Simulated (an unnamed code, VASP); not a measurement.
Pb: VASP beside the unnamed code

The input INCAR:

```
PREC = Accurate ; ENCUT = 520
EDIFF = 1E-7 ; ISMEAR = -1
SIGMA = 0.1 ; LREAL = F
LASPH = T ; NELM = 60
ALGO = Normal ; ISIF = 2
LWAVE = F ; LCHARG = F
NBANDS = 36
```

Contents of KPOINTS:

```
Automatic mesh
0
Gamma
  12 12 4
```

POSCAR

```
Pb
1.0
    3.4985646313      0.0000000000      0.0000000000
   -1.7492823157      3.0298458475      0.0000000000
    0.0000000000      0.0000000000     11.3609440951
Pb
4
Direct
    1.0000000000      1.0000000000      0.0000000000
    1.0000000000      1.0000000000      0.5000000000
    0.3333333333      0.6666666667      0.2500000000
    0.6666666667      0.3333333333      0.7500000000
```

Input for the unnamed code:

```yaml
crystal:
  lattice:
    - [3.4985646313, 0.0, 0.0]
    - [-1.7492823157, 3.0298458475, 0.0]
    - [0.0, 0.0, 11.3609440951]
  atoms:
    - { symbol: Pb, position: [1.0, 1.0, 0.0] }
    - { symbol: Pb, position: [1.0, 1.0, 0.5] }
    - { symbol: Pb, position: [0.3333333333, 0.6666666667, 0.25] }
    - { symbol: Pb, position: [0.6666666667, 0.3333333333, 0.75] }
hamiltonian:
  xc: lda
  pseudopotentials:
    kind: paw
    paw:
      Pb: "pseudopotentials/Pb.paw"
basis:
  ecutwfc: 420
  fft_grid_basis: typed
kpoints:
  mp_grid: { grid: [12, 12, 4], shift: [0, 0, 0] }
magnetization:
  spin_polarized: false
scf:
  occupations: { method: fermi_dirac, width: 0.1 }
  lower_state_search: "off"
output:
  stress: true
```

Alike in both runs: task single point; functional LDA; k mesh 12 × 12 × 4; occupations fermi-dirac, width 0.1 eV; no spin polarisation.

```csv
,VASP,unnamed code
version,VASP 6.6.1,unnamed code
potentials or method,"VASP PAW LDA potentials, release 64 (Pb_d)","plane waves (420 eV) with PAW, scalar-relativistic"
plane-wave cutoff (eV),520,420
valence electrons in the cell,56,56
```

The unnamed code gave:

| Property | Result |
| --- | --- |
| pressure (GPa) | -1.7 |
| traceless stress, the component that is largest in VASP (GPa) | 0.23 |

Task: Which values does VASP return?

Result: Pressure (GPa): -1.7; traceless stress, the component that is largest in VASP (GPa): 0.24.

The unnamed code warns that its potentials were made for another functional, while VASP's fit it. LDA's correlation is that of Perdew and Zunger in VASP and of Perdew and Wang (1992) in the unnamed code.

Spin-orbit coupling is off throughout.

Run times:

|  | VASP | unnamed code |
| --- | --- | --- |
| wall time | not given | 11 s |
| run on | 1 core | 2 threads |
| processor | Intel Xeon Platinum 8259CL (Skylake/Cascade Lake) | Arm Neoverse N1 |
| launch command | `mpirun -np 1 vasp_std > vasp.out` | `dft run input.yaml --threads 2 --pin off --max-ram 5120MiB --backend cpu --events-out ev --progress --plain --runs-dir out` |

Each time is that of a single run on a shared host, so it is rough. A time includes anything else that the run computed. The unnamed code was a development build.
